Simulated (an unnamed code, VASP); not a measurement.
## SbTePd in VASP and in the unnamed code

```
Sb Te Pd
1.0
     4.55674    0.00000    0.00000
     0.00000    4.55674    0.00000
     0.00000    0.00000    7.23570
Sb Te Pd
2 2 2
Direct
  0.50000 0.00000 0.24582
  0.00000 0.50000 0.75418
  0.50000 0.00000 0.72073
  0.00000 0.50000 0.27927
  0.00000 0.00000 0.00000
  0.50000 0.50000 0.00000
```

Alike in both runs: functional PBE; k mesh 8 × 8 × 6; occupations gaussian, width 0.1 eV; no spin polarisation.

The unnamed code relaxed the structure, and its values are those at the end. VASP's run is a single point on that final structure, the one shown.

|  | VASP | unnamed code |
| --- | --- | --- |
| version | VASP 6.6.1 | unnamed code |
| potentials or method | VASP PAW PBE potentials, release 64 (Sb, Te, Pd) | scalar-relativistic, plane waves, PAW |
| plane-wave cutoff (eV) | 520 | 420 |
| valence electrons in the cell | 42 | 98 |

```csv
,VASP,unnamed code,unnamed code less VASP
gap on the k mesh at the Fermi level (eV),none,none,-
pressure (GPa),-0.1,0.0,+0.10
```

A gap of «none» marks a metal or a gap that the smearing closes. VASP's potentials hold 42 valence electrons a cell and the unnamed code's 98, so a difference there can come from the potentials and not from the codes.

Neither program's run includes spin-orbit coupling.

How long it took:

- unnamed code: 225 s of wall time on 1 thread of an Arm Neoverse V1, started by `dft run input.yaml --threads 1 --pin off --max-ram 2560MiB --backend cpu --events-out ev --progress --plain --runs-dir out`.

Each run was timed once on a host shared with other jobs, which can slow it. The unnamed code's time covers its whole relaxation, of 7 steps. The unnamed code was a development build.
